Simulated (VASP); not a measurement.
Y2CF2:

```
Y C F
1.0
     3.65923    0.00000    0.00000
    -1.82961    3.16898    0.00000
     0.00000    0.00000    6.47463
Y C F
2 1 2
Direct
  0.33333 0.66667 0.20968
  0.66667 0.33333 0.79032
  0.00000 0.00000 0.00000
  0.33333 0.66667 0.61822
  0.66667 0.33333 0.38178
```

```yaml
Program: VASP 6.6.1
Task: relaxation of cell and atoms
Functional: PBE
Dispersion: D3(BJ)
Potentials_or_basis: VASP PAW PBE potentials, release 64 (Y_sv, C, F)
Cutoff: 600 eV
k_mesh: 9 × 9 × 4
Occupations: gaussian, width 0.02 eV
Spin: no spin polarisation
```

At the start: pressure -2.6 GPa; volume 15.02 Å³/atom.

Where does the relaxation end?

Over 9 steps the energy falls by 3.2 meV/atom and the volume is 14.64 Å³/atom (-2.5 %); space group P-3m1 (No. 164, to 0.1 Å) before and after.

Step by step:
| step | energy change (eV) | largest force (eV/Å) | pressure (GPa) | volume (Å³) |
| --- | --- | --- | --- | --- |
| 1 | 0.0000 | 0.0025 | -2.59 | 75.08 |
| 2 | -0.0084 | 0.1501 | 1.71 | 72.47 |
| 3 | -0.0135 | 0.0929 | 0.00 | 73.45 |
| 4 | -0.0143 | 0.0642 | 0.00 | 73.38 |
| 5 | -0.0145 | 0.0668 | 0.01 | 73.33 |
| 6 | -0.0151 | 0.0490 | 0.00 | 73.29 |
| 7 | -0.0159 | 0.0070 | 0.00 | 73.19 |
| 8 | -0.0159 | 0.0079 | 0.00 | 73.18 |
| 9 | -0.0159 | 0.0040 | 0.00 | 73.19 |

Final structure:
```cif
data_structure
_symmetry_space_group_name_H-M 'P 1'
_symmetry_Int_Tables_number 1
_cell_length_a 3.6383
_cell_length_b 3.6383
_cell_length_c 6.3842
_cell_angle_alpha 90.000
_cell_angle_beta 90.000
_cell_angle_gamma 120.000
_cell_volume 73.19
loop_
_atom_site_label
_atom_site_type_symbol
_atom_site_fract_x
_atom_site_fract_y
_atom_site_fract_z
_atom_site_occupancy
Y1 Y 0.33333 0.66667 0.21147 1
Y2 Y 0.66667 0.33333 0.78853 1
C1 C 0.00000 0.00000 0.00000 1
F1 F 0.33333 0.66667 0.61527 1
F2 F 0.66667 0.33333 0.38473 1
```

Timing: the PBE+D3(BJ) cell relaxation behind this (5 atoms in its input) needed 18 min (wall time) on one MPI rank of Intel Xeon Platinum 8259CL (Skylake/Cascade Lake). Launch command: `mpirun -np 1 vasp_std > vasp.out`. The host was shared with other jobs, which can slow a run.
